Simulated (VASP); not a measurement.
# PbS (Fm-3m) in VASP: single point with r2SCAN+rVV10

Aim: the single point of PbS with r2SCAN+rVV10.

Program: VASP 6.6.1. These are calculated values, not measurements. Logs are shortened: lines on timing, memory, paths and dates and some standing lists are left out, and cuts for length are marked.

**1. The cell of the first run**

The structure is cubic, space group Fm-3m (No. 225). Conventional cell: a = 5.943 Å, b = 5.943 Å, c = 5.943 Å, α = 90.00°, β = 90.00°, γ = 90.00°. Within 3.9 Å of Pb (site symmetry m-3m) lie 6 S at 2.97 Å. Within 3.9 Å of S (site symmetry m-3m) lie 6 Pb at 2.97 Å.

**2. Single point, r2SCAN+rVV10**

The input, POSCAR:

```
PbS
1.0
    0.0000000000      2.9712705572      2.9712705572
    2.9712705572      0.0000000000      2.9712705572
    2.9712705572      2.9712705572      0.0000000000
Pb S
1 1
Direct
    0.0000000000      0.0000000000      0.0000000000
    0.5000000000      0.5000000000      0.5000000000
```

The input, INCAR.step1:

```
PREC = Accurate
ENCUT = 550
ISMEAR = 0
SIGMA = 0.02
LREAL = False
LASPH = True
NELM = 120
NBANDS = 17
GGA = PE
ALGO = Normal
EDIFF = 1E-5
LWAVE = True
LCHARG = False
GGA_COMPAT = False
```

The input, INCAR.step2:

```
PREC = Accurate
ENCUT = 550
EDIFF = 1E-6
ISMEAR = 0
SIGMA = 0.02
LREAL = False
LASPH = True
NELM = 120
ALGO = Normal
ISIF = 2
LWAVE = False
LCHARG = False
METAGGA = R2SCAN
LMIXTAU = True
LUSE_VDW = True
IVDW_NL = 2
BPARAM = 11.95
CPARAM = 0.0093
NBANDS = 17
ISTART = 1
GGA_COMPAT = False
```

The input, KPOINTS:

```
regular mesh
0
Gamma
  10 10 10
```

Potentials or basis: VASP PAW PBE potentials, release 64 (Pb_d, S).

Launch:

```console
> cat potpaw_PBE.64/Pb_d/POTCAR potpaw_PBE.64/S/POTCAR > POTCAR
> cp INCAR.step1 INCAR
> mpirun -np 1 vasp_std > vasp.out
> cp INCAR.step2 INCAR
> mpirun -np 1 vasp_std > vasp.out
```

OUTCAR:

```text
PREC = Accurate
   ENCUT = 550
   EDIFF = 1E-6
   ISMEAR = 0
   LREAL = False
   LASPH = True
   NELM = 120
   ISIF = 2
   METAGGA = R2SCAN
   IVDW_NL = 2
   BPARAM = 11.95
   ISTART = 1

 ion  position               nearest neighbor table
   1  0.000  0.000  0.000-   2 2.97   2 2.97   2 2.97   2 2.97   2 2.97   2 2.97
   2  0.500  0.500  0.500-   1 2.97   1 2.97   1 2.97   1 2.97   1 2.97   1 2.97

  LATTYP: Found a face centered cubic cell.
 ALAT       =     5.9425411144

  Lattice vectors:

 A1 = (   0.0000000000,   2.9712705572,   2.9712705572)
 A2 = (   2.9712705572,   0.0000000000,   2.9712705572)
 A3 = (   2.9712705572,   2.9712705572,   0.0000000000)

Analysis of symmetry for initial positions (statically):
=====================================================================
 Subroutine PRICEL returns:
 Original cell was already a primitive cell.

 Routine SETGRP: Setting up the symmetry group for a
 face centered cubic supercell.

 Subroutine GETGRP returns: Found 48 space group operations
 (whereof 48 operations were pure point group operations)
 out of a pool of 48 trial point group operations.

The static configuration has the point symmetry O_h .

Analysis of symmetry for dynamics (positions and initial velocities):
=====================================================================
 Subroutine PRICEL returns:
 Original cell was already a primitive cell.

 Routine SETGRP: Setting up the symmetry group for a
 face centered cubic supercell.

 Subroutine GETGRP returns: Found 48 space group operations
 (whereof 48 operations were pure point group operations)
 out of a pool of 48 trial point group operations.

The dynamic configuration has the point symmetry O_h .

 Subroutine INISYM returns: Found 48 space group operations
 (whereof 48 operations are pure point group operations),
 and found     1 'primitive' translations

----------------------------------------------------------------------------------------

                                     Primitive cell

  volume of cell :      52.4634

  direct lattice vectors                    reciprocal lattice vectors
     0.000000000  2.971270557  2.971270557    -0.168278179  0.168278179  0.168278179
     2.971270557  0.000000000  2.971270557     0.168278179 -0.168278179  0.168278179
     2.971270557  2.971270557  0.000000000     0.168278179  0.168278179 -0.168278179

  length of vectors
     4.202011119  4.202011119  4.202011119     0.291466357  0.291466357  0.291466357

[... 74 lines left out ...]
   ISPIN  =      1    spin polarized calculation?
   LNONCOLLINEAR =      F non collinear calculations
   LSORBIT =      F    spin-orbit coupling
   LASPH  =      T    aspherical Exc in radial PAW
   ENCUT  =  550.0 eV  40.42 Ry    6.36 a.u.   8.04  8.04  8.04*2*pi/ulx,y,z
   NELM   =    120;   NELMIN=  2; NELMDL=  0     # of ELM steps
   EDIFF  = 0.1E-05   stopping-criterion for ELM
   LREAL  =      F    real-space projection
   EDIFFG = 0.1E-04   stopping-criterion for IOM
   NSW    =      0    number of steps for IOM
   IBRION =     -1    ionic relax: 0-MD 1-quasi-New 2-CG
   NFREE  =      0    steps in history (QN), initial steepest desc. (CG)
   ISIF   =      2    stress and relaxation
   ISYM   =      2    0-nonsym 1-usesym 2-fastsym
   POTIM  = 0.5000    time-step for ionic-motion
   TEBEG  =    0.0;   TEEND  =   0.0 temperature during run
   PSTRESS=    0.0 pullay stress
   NELECT =      20.0000    total number of electrons
   NUPDOWN=      -1.0000    fix difference up-down
   EMIN   =  10.00;   EMAX   =-10.00  energy-range for DOS
   EFERMI =   0.00;   METHOD = LEGACY
   ISMEAR =     0;   SIGMA  =   0.02  broadening in eV -4-tet -1-fermi 0-gaus
   EFERMI_NEDOS =   21; number of points for ismear=-14 and -15
   IALGO  =     38    algorithm
   IMIX   =      4    mixing-type and parameters
     AMIX     =   0.40;   BMIX     =  1.00
     AMIX_MAG =   1.60;   BMIX_MAG =  1.00
  volume/ion in A,a.u.               =      26.23       177.02
  Fermi-wavevector in a.u.,A,eV,Ry     =   1.187042  2.243183 19.171533  1.409068
  Thomas-Fermi vector in A             =   2.323201
   LORBIT       =      0    0 simple, 1 ext, 2 COOP (PROOUT), +10 PAW based schemes
   METAGGA = R2SCAN    functional components
   LHFCALC =     F    Hartree Fock is set to
   AEXX    =    0.0000 exact exchange contribution
   IVDW_NL    =     2    kernel type
   BPARAM     =11.9500
   IVDW    =     0    specifies the selected vdW correction
   LEPSILON=     F    determine dielectric tensor
   LRPA    =     F    only Hartree local field effects (RPA)
 non-spin polarized calculation
 Gauss-broadening in eV      SIGMA  =   0.02
  energy-cutoff  :      550.00
  volume of cell :       52.46
 maximum number of plane-waves:      1572
   NGX = 17   NGY = 17   NGZ = 17

 number of electron      19.9999999 magnetization

 Free energy of the ion-electron system (eV)
  ---------------------------------------------------
  ext. energy  EPLUGINS =         0.00000000
  ---------------------------------------------------
  free energy    TOTEN  =       -65.10624834 eV

  energy without entropy =      -65.10624834  energy(sigma->0) =      -65.10624834

 E-fermi :   5.7214     XC(G=0): -10.2806

 val. band max:        5.6165971800   @ k =   0.5000   0.0000   0.0000
 cond. band min:       6.2134021758   @ k =   0.5000   0.0000   0.0000
 fundamental gap:      0.5968049958
 Fermi energy:         5.7214206541

 k-point     1 :       0.0000    0.0000    0.0000
  band No.  band energies     occupation
      1     -11.7967      2.00000
      2     -11.7967      2.00000
      3     -11.7967      2.00000
      4     -11.7814      2.00000
      5     -11.7814      2.00000
      6      -8.5570      2.00000
[... 457 lines left out ...]
      4     -11.7519      2.00000
      5     -11.7472      2.00000
      6      -7.2858      2.00000
[... 9 lines left out ...]
     16      17.1626      0.00000
     17      17.7885      0.00000

 [... further k-points ...]
[... 5 lines left out ...]
  --------------------------------------------------------------------------------------
  -------------------------------------------------------------------------------------
  Total        0.0327234      0.0327234      0.0327234      0.0000000     -0.0000000      0.0000000
  in kB        0.9993381      0.9993381      0.9993381      0.0000000     -0.0000000      0.0000000
  external PRESSURE =       0.9993381 kB  Pullay stress =       0.0000000 kB

 VOLUME and BASIS-vectors are now :
 -----------------------------------------------------------------------------
  energy-cutoff  :      550.00
  volume of cell :       52.46
      direct lattice vectors                 reciprocal lattice vectors
     0.000000000  2.971270557  2.971270557    -0.168278179  0.168278179  0.168278179
     2.971270557  0.000000000  2.971270557     0.168278179 -0.168278179  0.168278179
     2.971270557  2.971270557  0.000000000     0.168278179  0.168278179 -0.168278179

 POSITION                                       TOTAL-FORCE (eV/Angst)
 -----------------------------------------------------------------------------------
      0.00000      0.00000      0.00000         0.000000     -0.000000     -0.000000
      2.97127      2.97127      2.97127        -0.000000      0.000000      0.000000
 -----------------------------------------------------------------------------------
    total drift:                                0.000000     -0.000000     -0.000000

  FREE ENERGIE OF THE ION-ELECTRON SYSTEM (eV)
  ---------------------------------------------------
  free  energy   TOTEN  =       -65.1062483380 eV

  energy  without entropy=      -65.1062483380  energy(sigma->0) =      -65.10624834
```

OUTCAR.step1:

```text
PREC = Accurate
   ENCUT = 550
   ISMEAR = 0
   LREAL = False
   LASPH = True
[... 701 lines left out ...]
      0.00000      0.00000      0.00000        -0.000000      0.000000     -0.000000
      2.97127      2.97127      2.97127         0.000000     -0.000000      0.000000
 -----------------------------------------------------------------------------------
    total drift:                                0.000000     -0.000000     -0.000000

  FREE ENERGIE OF THE ION-ELECTRON SYSTEM (eV)
  ---------------------------------------------------
  free  energy   TOTEN  =        -8.7592922288 eV

  energy  without entropy=       -8.7592922288  energy(sigma->0) =       -8.75929223
```

Run time: 3.2 min. Hardware: 1 thread of Intel Xeon 8481C, shared host; peak memory 0.34 GiB.

Results:

```
Free energy            : -65.1062 eV
Pressure               : 0.1 GPa
Band gap on the k mesh : 0.60 eV
```

Caveat: the PAW data sets were made with another functional, which shifts forces and pressure a little; spin-orbit coupling is left out, which moves the levels of the heavy elements. A k mesh can miss the band edges.
